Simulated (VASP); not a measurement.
# InGa3O3 (Cmmm) in VASP: single point with PBE

Aim: the single point of InGa3O3 with PBE.

Program: VASP 6.6.1. These are calculated values, not measurements. Logs are shortened: lines on timing, memory, paths and dates and some standing lists are left out, and cuts for length are marked.

## 1. The cell of the first run

Symmetry: Cmmm, No. 65, orthorhombic system. The conventional cell has a = 6.674 Å, b = 7.545 Å, c = 5.498 Å, α = 90.00°, β = 90.00°, γ = 90.00°. Within 3.8 Å of In (site symmetry mmm) lie 6 Ga at 2.75 to 3.67 Å and 8 O at 3.34 to 3.77 Å. Within 2.5 Å of Ga (site symmetry m2m) lie 2 O at 1.88 Å and 1 Ga at 2.43 Å. Ga (site symmetry mmm) has 2 O at 2.02 Å and 2 Ga at 2.43 Å and 2 In at 2.75 Å within 2.8 Å. O (site symmetry 2mm) has 3 Ga at 1.88 to 2.02 Å within 2.5 Å. Within 4.0 Å of O (site symmetry mmm) lie 4 O at 3.05 Å and 4 Ga at 3.06 Å and 4 In at 3.34 to 3.77 Å.

The cell was generated, and may not be a known phase.

## 2. Single point, PBE

INCAR

```
SYSTEM = InGa3O3
PREC = Accurate ; ENCUT = 600
EDIFF = 1E-6 ; ISMEAR = 0
SIGMA = 0.15 ; LREAL = .False.
LASPH = .True. ; NELM = 120
ALGO = Normal ; ISIF = 2
LWAVE = .False. ; LCHARG = .False.
GGA = PE ; NBANDS = 44
GGA_COMPAT = .False.
```

KPOINTS

```
Automatic mesh
0
Gamma
  3 3 2
  0 0 0
```

POSCAR

```
InGa3O3
1.0
    3.3371215602     -3.7724741585      0.0000000000
    3.3371215602      3.7724741585      0.0000000000
    0.0000000000      0.0000000000      5.4975518533
In Ga O
1 3 3
Direct
    0.0000000000      0.0000000000      0.5000000000
    0.6776139255      0.3223860745      0.0000000000
    0.3223860745      0.6776139255      0.0000000000
    0.0000000000      0.0000000000      0.0000000000
    0.3020143191      0.3020143191      0.0000000000
    0.6979856809      0.6979856809      0.0000000000
    0.5000000000      0.5000000000      0.5000000000
```

Potentials or basis: VASP PAW PBE potentials, release 64 (In_d, Ga_d, O).

On the command line:

```bash
> cat potpaw_PBE.64/In_d/POTCAR potpaw_PBE.64/Ga_d/POTCAR potpaw_PBE.64/O/POTCAR > POTCAR
> mpirun -np 1 vasp_std > vasp.out
```

OUTCAR:

```text
SYSTEM = InGa3O3
   PREC = Accurate
   ENCUT = 600
   EDIFF = 1E-6
   ISMEAR = 0
   LREAL = .False.
   LASPH = .True.
   NELM = 120
   ISIF = 2
   GGA = PE

 ion  position               nearest neighbor table
   1  0.000  0.000  0.500-   4 2.75   4 2.75
   2  0.678  0.322  0.000-   5 1.88   6 1.88   4 2.43   3 2.68
   3  0.322  0.678  0.000-   5 1.88   6 1.88   4 2.43   2 2.68
   4  0.000  0.000  0.000-   5 2.02   6 2.02   2 2.43   3 2.43   1 2.75   1 2.75
   5  0.302  0.302  0.000-   2 1.88   3 1.88   4 2.02
   6  0.698  0.698  0.000-   2 1.88   3 1.88   4 2.02
   7  0.500  0.500  0.500-

  LATTYP: Found a base centered orthorhombic cell.
 ALAT       =     6.6742431204
 B/A-ratio  =     1.1304575187
 C/A-ratio  =     0.8236966730

  Lattice vectors:

 A1 = (   3.3371215602,  -3.7724741585,   0.0000000000)
 A2 = (   3.3371215602,   3.7724741585,   0.0000000000)
 A3 = (   0.0000000000,   0.0000000000,   5.4975518533)

Analysis of symmetry for initial positions (statically):
=====================================================================
 Subroutine PRICEL returns:
 Original cell was already a primitive cell.

 Routine SETGRP: Setting up the symmetry group for a
 base centered orthorhombic supercell.

 Subroutine GETGRP returns: Found  8 space group operations
 (whereof  8 operations were pure point group operations)
 out of a pool of  8 trial point group operations.

The static configuration has the point symmetry D_2h.

Analysis of symmetry for dynamics (positions and initial velocities):
=====================================================================
 Subroutine PRICEL returns:
 Original cell was already a primitive cell.

 Routine SETGRP: Setting up the symmetry group for a
 base centered orthorhombic supercell.

 Subroutine GETGRP returns: Found  8 space group operations
 (whereof  8 operations were pure point group operations)
 out of a pool of  8 trial point group operations.

The dynamic configuration has the point symmetry D_2h.

 Subroutine INISYM returns: Found  8 space group operations
 (whereof  8 operations are pure point group operations),
 and found     1 'primitive' translations

----------------------------------------------------------------------------------------

                                     Primitive cell

  volume of cell :     138.4196

  direct lattice vectors                    reciprocal lattice vectors
     3.337121560 -3.772474159  0.000000000     0.149829723 -0.132539013  0.000000000
     3.337121560  3.772474159  0.000000000     0.149829723  0.132539013  0.000000000
     0.000000000  0.000000000  5.497551853     0.000000000  0.000000000  0.181899148

  length of vectors
     5.036659765  5.036659765  5.497551853     0.200038836  0.200038836  0.181899148

  position of ions in fractional coordinates (direct lattice)
     0.000000000  0.000000000  0.500000000
     0.677613925  0.322386075  0.000000000
     0.322386075  0.677613925  0.000000000
     0.000000000  0.000000000  0.000000000
     0.302014319  0.302014319  0.000000000
     0.697985681  0.697985681  0.000000000
     0.500000000  0.500000000  0.500000000

  ion indices of the primitive-cell ions
   primitive index   ion index
                 1           1
                 2           2
                 3           3
                 4           4
                 5           5
                 6           6
                 7           7

----------------------------------------------------------------------------------------

 KPOINTS: Automatic mesh

Automatic generation of k-mesh.
 Grid dimensions read from file:
 generate k-points for:    3    3    2

 Generating k-lattice:

  Cartesian coordinates                     Fractional coordinates (reciprocal lattice)
     0.049943241 -0.044179671  0.000000000     0.333333333  0.000000000  0.000000000
     0.049943241  0.044179671  0.000000000     0.000000000  0.333333333  0.000000000
     0.000000000  0.000000000  0.090949574     0.000000000  0.000000000  0.500000000

  Length of vectors
     0.066679612  0.066679612  0.090949574

  Shift w.r.t. Gamma in fractional coordinates (k-lattice)
     0.000000000  0.000000000  0.000000000

 Subroutine IBZKPT returns following result:
 ===========================================

 Found      8 irreducible k-points:

 Following reciprocal coordinates:
            Coordinates               Weight
  0.000000  0.000000  0.000000      1.000000
  0.333333  0.000000  0.000000      4.000000
  0.333333  0.333333  0.000000      2.000000
 -0.333333  0.333333  0.000000      2.000000
  0.000000  0.000000  0.500000      1.000000
  0.333333  0.000000  0.500000      4.000000
  0.333333  0.333333  0.500000      2.000000
 -0.333333  0.333333  0.500000      2.000000
   k-points           NKPTS =      8   k-points in BZ     NKDIM =      8   number of bands    NBANDS=     44
   number of dos      NEDOS =    301   number of ions     NIONS =      7
   total plane-waves  NPLWV =  76800
   dimension x,y,z NGX =    40 NGY =   40 NGZ =   48
   dimension x,y,z NGXF=    80 NGYF=   80 NGZF=   96
   ions per type =               1   3   3
   NGX,Y,Z   is equivalent  to a cutoff of  13.20, 13.20, 14.52 a.u.
   NGXF,Y,Z  is equivalent  to a cutoff of  26.41, 26.41, 29.03 a.u.
 SYSTEM =  InGa3O3
   PREC   = accura    normal or accurate (medium, high low for compatibility)
   ISTART =      0    job   : 0-new  1-cont  2-samecut
   ICHARG =      2    charge: 1-file 2-atom 10-const
   ISPIN  =      1    spin polarized calculation?
   LNONCOLLINEAR =      F non collinear calculations
   LSORBIT =      F    spin-orbit coupling
   LASPH  =      T    aspherical Exc in radial PAW
   ENCUT  =  600.0 eV  44.10 Ry    6.64 a.u.  10.06 10.06 10.98*2*pi/ulx,y,z
   NELM   =    120;   NELMIN=  2; NELMDL= -5     # of ELM steps
   EDIFF  = 0.1E-05   stopping-criterion for ELM
   LREAL  =      F    real-space projection
   EDIFFG = 0.1E-04   stopping-criterion for IOM
   NSW    =      0    number of steps for IOM
   IBRION =     -1    ionic relax: 0-MD 1-quasi-New 2-CG
   NFREE  =      0    steps in history (QN), initial steepest desc. (CG)
   ISIF   =      2    stress and relaxation
   ISYM   =      2    0-nonsym 1-usesym 2-fastsym
   POTIM  = 0.5000    time-step for ionic-motion
   TEBEG  =    0.0;   TEEND  =   0.0 temperature during run
   PSTRESS=    0.0 pullay stress
   NELECT =      70.0000    total number of electrons
   NUPDOWN=      -1.0000    fix difference up-down
   EMIN   =  10.00;   EMAX   =-10.00  energy-range for DOS
   EFERMI =   0.00;   METHOD = LEGACY
   ISMEAR =     0;   SIGMA  =   0.15  broadening in eV -4-tet -1-fermi 0-gaus
   EFERMI_NEDOS =   21; number of points for ismear=-14 and -15
   IALGO  =     38    algorithm
   IMIX   =      4    mixing-type and parameters
     AMIX     =   0.40;   BMIX     =  1.00
     AMIX_MAG =   1.60;   BMIX_MAG =  1.00
  volume/ion in A,a.u.               =      19.77       133.44
  Fermi-wavevector in a.u.,A,eV,Ry     =   1.304292  2.464755 23.145941  1.701179
  Thomas-Fermi vector in A             =   2.435238
   LORBIT       =      0    0 simple, 1 ext, 2 COOP (PROOUT), +10 PAW based schemes
   GGA     = PE    functional components
   LHFCALC =     F    Hartree Fock is set to
   AEXX    =    0.0000 exact exchange contribution
   IVDW    =     0    specifies the selected vdW correction
   LEPSILON=     F    determine dielectric tensor
   LRPA    =     F    only Hartree local field effects (RPA)
 non-spin polarized calculation
 Gauss-broadening in eV      SIGMA  =   0.15
  energy-cutoff  :      600.00
  volume of cell :      138.42
 maximum number of plane-waves:      4642
   NGX = 21   NGY = 21   NGZ = 21

 number of electron      70.0000001 magnetization

 Free energy of the ion-electron system (eV)
  ---------------------------------------------------
  ext. energy  EPLUGINS =         0.00000000
  ---------------------------------------------------
  free energy    TOTEN  =       -29.11736093 eV

  energy without entropy =      -29.05206822  energy(sigma->0) =      -29.08471458

 E-fermi :   2.3766     XC(G=0):  -9.1507

 val. band max:        2.3550520426   @ k =   0.3333   0.0000   0.0000
 cond. band min:       2.5023010301   @ k =   0.0000   0.0000   0.0000
 fundamental gap:      0.1472489875
 Fermi energy:         2.3766043028

 k-point     1 :       0.0000    0.0000    0.0000
  band No.  band energies     occupation
      1     -17.0433      2.00000
      2     -16.3826      2.00000
      3     -12.4695      2.00000
      4     -12.4521      2.00000
      5     -12.2922      2.00000
      6     -12.1702      2.00000
[... 36 lines left out ...]
     43       9.9456      0.00000
     44      10.6344      0.00000

 k-point     2 :       0.3333    0.0000    0.0000
  band No.  band energies     occupation
      1     -16.9244      2.00000
      2     -16.4736      2.00000
      3     -12.4584      2.00000
      4     -12.3720      2.00000
      5     -12.2910      2.00000
      6     -12.2021      2.00000
[... 36 lines left out ...]
     43       8.2317      0.00000
     44       9.8219      0.00000

 k-point     3 :       0.3333    0.3333    0.0000
  band No.  band energies     occupation
      1     -16.8741      2.00000
      2     -16.4772      2.00000
      3     -12.4625      2.00000
      4     -12.4093      2.00000
      5     -12.2188      2.00000
      6     -12.1704      2.00000
[... 36 lines left out ...]
     43       8.5516      0.00000
     44       9.2183      0.00000

 k-point     4 :      -0.3333    0.3333    0.0000
  band No.  band energies     occupation
      1     -16.9594      2.00000
      2     -16.3710      2.00000
      3     -12.4649      2.00000
      4     -12.3963      2.00000
      5     -12.2018      2.00000
      6     -12.1705      2.00000
[... 130 lines left out ...]
     43       8.4256      0.00000
     44       8.8169      0.00000

 k-point     7 :       0.3333    0.3333    0.5000
  band No.  band energies     occupation
      1     -16.8694      2.00000
      2     -16.4759      2.00000
      3     -12.4650      2.00000
      4     -12.3645      2.00000
      5     -12.1575      2.00000
      6     -12.1461      2.00000
[... 36 lines left out ...]
     43       8.7753      0.00000
     44       8.9139      0.00000

 k-point     8 :      -0.3333    0.3333    0.5000
  band No.  band energies     occupation
      1     -16.9537      2.00000
      2     -16.3713      2.00000
      3     -12.4711      2.00000
      4     -12.3262      2.00000
      5     -12.1677      2.00000
      6     -12.1529      2.00000
[... 36 lines left out ...]
     43       8.6430      0.00000
     44       9.2057      0.00000

------------------------ aborting loop because EDIFF is reached ----------------------------------------

  FORCE on cell =-STRESS in cart. coord.  units (eV):
  Direction    XX          YY          ZZ          XY          YZ          ZX
  --------------------------------------------------------------------------------------
  -------------------------------------------------------------------------------------
  Total        0.3399261      0.1579763     -0.0948094      0.0000000      0.0000000      0.0000000
  in kB        3.9345722      1.8285415     -1.0973987      0.0000000      0.0000000      0.0000000
  external PRESSURE =       1.5552383 kB  Pullay stress =       0.0000000 kB

 VOLUME and BASIS-vectors are now :
 -----------------------------------------------------------------------------
  energy-cutoff  :      600.00
  volume of cell :      138.42
      direct lattice vectors                 reciprocal lattice vectors
     3.337121560 -3.772474159  0.000000000     0.149829723 -0.132539013  0.000000000
     3.337121560  3.772474159  0.000000000     0.149829723  0.132539013  0.000000000
     0.000000000  0.000000000  5.497551853     0.000000000  0.000000000  0.181899148

 POSITION                                       TOTAL-FORCE (eV/Angst)
 -----------------------------------------------------------------------------------
      0.00000      0.00000      2.74878         0.000000      0.000000      0.000000
      3.33712     -1.34009      0.00000         0.000000     -0.089432      0.000000
      3.33712      1.34009      0.00000         0.000000      0.089432     -0.000000
      0.00000      0.00000      0.00000         0.000000      0.000000      0.000000
      2.01572      0.00000      0.00000        -0.039766      0.000000     -0.000000
      4.65853      0.00000      0.00000         0.039766      0.000000      0.000000
      3.33712      0.00000      2.74878         0.000000      0.000000      0.000000
 -----------------------------------------------------------------------------------
    total drift:                                0.000000      0.000000      0.000000

  FREE ENERGIE OF THE ION-ELECTRON SYSTEM (eV)
  ---------------------------------------------------
  free  energy   TOTEN  =       -29.1173609310 eV

  energy  without entropy=      -29.0520682239  energy(sigma->0) =      -29.08471458
```

It took 84 s on 1 thread of Intel Xeon (Emerald Rapids), shared host; peak memory 0.28 GiB.

What came out:

```
Free energy            : -29.1174 eV
Pressure               : 0.2 GPa
Largest force          : 0.089 eV/Å
Band gap on the k mesh : 0.01 eV
```

Forces on the atoms (eV/Å):
```
In   0.000  0.000  0.000
Ga   0.000 -0.089  0.000
Ga   0.000  0.089  0.000
Ga   0.000  0.000  0.000
O   -0.040  0.000  0.000
O    0.040  0.000  0.000
O    0.000  0.000  0.000
```

Stress tensor (GPa, compression positive):
```
 0.39  0.00  0.00
 0.00  0.18  0.00
 0.00  0.00 -0.11
```

Levels at points of the mesh, in eV from the valence-band top:
```tsv
k point	band 31	band 32	band 33	band 34	band 35	band 36	band 37	band 38	band 39	band 40
(0.00, 0.00, 0.00)	-2.57	-2.01	-0.44	-0.23	-0.12	0.16	2.67	4.12	4.26	4.30
(0.00, 0.00, 0.50)	-2.60	-2.58	-0.51	-0.24	-0.17	1.82	2.58	4.09	4.55	5.53
```

Caveat: the k points lie up to 0.57 Å⁻¹ apart; the smearing spreads over this small gap; spin-orbit coupling is left out, which moves the levels of the heavy elements.

The gap in the log of VASP goes by the Fermi energy; the results here count the filled bands.